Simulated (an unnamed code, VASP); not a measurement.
# ZnSn2N2 in VASP and in the unnamed code

```xyz
10
Lattice="-0.0033 0.0059 5.8884 6.2320 0.0089 -0.0033 -3.1071 4.7638 -2.9378" Properties=species:S:1:pos:R:3 pbc="T T T"
Zn    3.1254    4.7747   -1.4696
Zn   -0.0038    0.0040    4.4169
Sn    3.4447    1.5390    2.9416
Sn    2.7923    1.5334   -0.0025
Sn    0.3293    3.2454    2.9497
Sn   -0.3233    3.2395    0.0055
N     3.8027    3.4671    0.0037
N     2.4353    3.4721    2.9479
N     0.6863    1.3063   -0.0004
N    -0.6813    1.3118    2.9438
```

Change from the starting cell: cell x1, atoms moved at random (sigma 0.1 Å) and cell strained at random (1.5 %), then relaxed without symmetry.

Alike in both runs: functional PBE; k mesh 4 × 4 × 4; occupations gaussian, width 0.2 eV; no spin polarisation.

The unnamed code relaxed the structure, and its values are those at the end. VASP's run is a single point on that final structure, the one shown.

```csv
,VASP,unnamed code
version,VASP 6.6.1,unnamed code
potentials or method,"VASP PAW PBE potentials, release 64 (Zn, Sn_d, N)","scalar-relativistic, plane waves, PAW"
plane-wave cutoff (eV),520,420
valence electrons in the cell,100,100
```

|  | VASP | unnamed code | unnamed code less VASP |
| --- | --- | --- | --- |
| gap on the k mesh at the Fermi level (eV) | none | none | - |
| pressure (GPa) | 0.3 | 0.1 | -0.20 |
| rms of the force components (eV/Å) | 0.014 | 0.002 | -0.0118 |

A gap of «none» marks a metal or a gap that the smearing closes.

How long it took:

|  | VASP | unnamed code |
| --- | --- | --- |
| wall time | not given | 124 s |
| run on | 1 core | 1 thread |
| processor | Intel Xeon 8259CL | Intel Xeon 6975P-C (Granite Rapids) |
| launch command | `mpirun -np 1 vasp_std > vasp.out` | `dft run input.yaml --threads 1 --pin off --max-ram 2560MiB --backend cpu --events-out ev --progress --plain --runs-dir out` |

Each run was timed once on a host shared with other jobs, which can slow it. The unnamed code's time covers its whole relaxation, of 7 steps. The unnamed code was a development build.
